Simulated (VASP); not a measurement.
The system is Al.

```
Al
1.0
    -1.61779    1.61779    1.61779
     1.61779   -1.61779    1.61779
     1.61779    1.61779   -1.61779
Al
1
Direct
  0.00000 0.00000 0.00000
```

Base run:

* Program: VASP 6.6.1
* Functional: PBEsol
* Potentials or basis: VASP PAW PBE potentials, release 64 (Al)
* Cutoff: 520 eV
* k mesh: 19 × 19 × 19
* Occupations: fermi-dirac, width 0.05 eV
* Spin: no spin polarisation

Its results: pressure -1.4 GPa.

Task: The run is repeated on the same cell with these changes: functional from PBEsol to PBE; further incar settings from ALGO = Normal; EDIFF = 1e-08; NBANDS = 8 to ALGO = Normal; EDIFF = 1e-07; NBANDS = 8. What comes out?

Result: Pressure 0.0 GPa.

Caveats: the PAW data sets were made with another functional, which shifts forces and pressure a little (some runs).

Timing: of two timed runs behind this, the shorter took 12 s of wall time and the longer 14 s, on one MPI rank of Intel Xeon Platinum 8488C (Sapphire Rapids). Among them: PBE single point, 14 s. The hosts were shared, so the times are rough.
